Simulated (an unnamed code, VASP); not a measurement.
**Two plane-wave programs on SrCl2**

```
Sr Cl
1.0
     0.00000    3.49772    3.49772
     3.49772    0.00000    3.49772
     3.49772    3.49772    0.00000
Sr Cl
1 2
Cartesian
  0.0000 0.0000 0.0000
  1.7489 1.7489 1.7489
  5.2466 5.2466 5.2466
```

Alike in both runs: task single point; functional PBE0; k mesh 4 × 4 × 4; no spin polarisation.

|  | VASP | unnamed code |
| --- | --- | --- |
| version | VASP 6.6.1 | unnamed code |
| potentials or method | VASP PAW PBE potentials, release 64 (Sr_sv, Cl) | plane waves, PAW |
| plane-wave cutoff (eV) | 520 | 420 |
| occupations | gaussian, width 0.01 eV | fixed |
| valence electrons in the cell | 24 | 24 |

```tsv
	VASP	unnamed code	unnamed code less VASP
gap on the k mesh at the Fermi level (eV)	7.32	7.32	-0.005
pressure (GPa)	0.1	0.1	-0.03
```

The unnamed code's warnings: stress exchange threshold loose, stress scf threshold loose.
